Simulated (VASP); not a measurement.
Input of a VASP 6.6.1 run:

INCAR

```
ALGO = Normal
EDIFF = 1E-6
ENCUT = 500
GGA = PS
GGA_COMPAT = False
ISIF = 2
ISMEAR = -1
LASPH = True
LCHARG = False
LREAL = False
LWAVE = False
NBANDS = 15
NELM = 120
PREC = Accurate
SIGMA = 0.05
```

File KPOINTS:

```
k-points
0
Gamma
  12 12 10
```

The input POSCAR:

```
HfB2
1.0
    3.1400000000      0.0000000000      0.0000000000
   -1.5700000000      2.7193197700      0.0000000000
    0.0000000000      0.0000000000      3.4800000000
Hf B
1 2
Direct
    0.0000000000      0.0000000000      0.0000000000
    0.3333333300      0.6666666700      0.5000000000
    0.6666666700      0.3333333300      0.5000000000
```

Potentials or basis: VASP PAW PBE potentials, release 64 (Hf_pv, B).

The run is started by

```bash
$ cat potpaw_PBE.64/Hf_pv/POTCAR potpaw_PBE.64/B/POTCAR > POTCAR
$ mpirun -np 1 vasp_std > vasp.out
```

Question: Estimate the pressure.

Answer: -4.5 GPa.

Question: Estimate the band gap on the k mesh.

Answer: Zero (bands 8 and 9 overlap by 1.29 eV).

Stress tensor (GPa, compression positive):
```
-4.10  0.00  0.00
 0.00 -4.10  0.00
 0.00  0.00 -5.21
```

Caveat: the cell stands under tension; the PAW data sets were made with another functional, which shifts forces and pressure a little; spin-orbit coupling is left out, which moves the levels of the heavy elements.

The PBEsol single point behind this (3 atoms in its input) took 67 s of wall time on one MPI rank of Intel Xeon 8481C. The host was shared with other jobs, which can slow a run.
